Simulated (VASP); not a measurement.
As: single point with PBE

Crystal: As.

```
As
1.0
     3.61123    0.00000    0.00000
    -1.80562    3.12742    0.00000
     0.00000    0.00000    5.38052
As
2
Direct
  0.33333 0.66667 0.87092
  0.66667 0.33333 0.12908
```

- Program: VASP 6.6.1
- Task: single point
- Functional: PBE
- Potentials or basis: VASP PAW PBE potentials, release 64 (As)
- Cutoff: 400 eV
- k mesh: 12 × 12 × 6
- Occupations: gaussian, width 0.02 eV
- Spin: no spin polarisation
- Dipole correction: no
- k mesh for the DOS: 18 × 18 × 9
- Occupations for the DOS: tetrahedron
- Further INCAR settings: ALGO = Normal; EDIFF = 1e-06

* Valence electrons inside the program's atomic spheres: As 2.71

Levels at points of the mesh, in eV from the valence-band top:
```tsv
k point	band 1	band 2	band 3	band 4	band 5	band 6	band 7	band 8	band 9
(0.00, 0.00, 0.00)	-13.87	-7.32	-1.66	-0.44	-0.44	1.89	3.09	3.09	7.60
(0.50, 0.00, 0.00)	-11.45	-9.51	-3.59	-2.31	-1.77	1.46	2.26	4.30	5.17
```

Wall time 59 s on 1 thread of Intel Xeon 8481C, with other jobs on the host, peak memory 0.22 GiB.
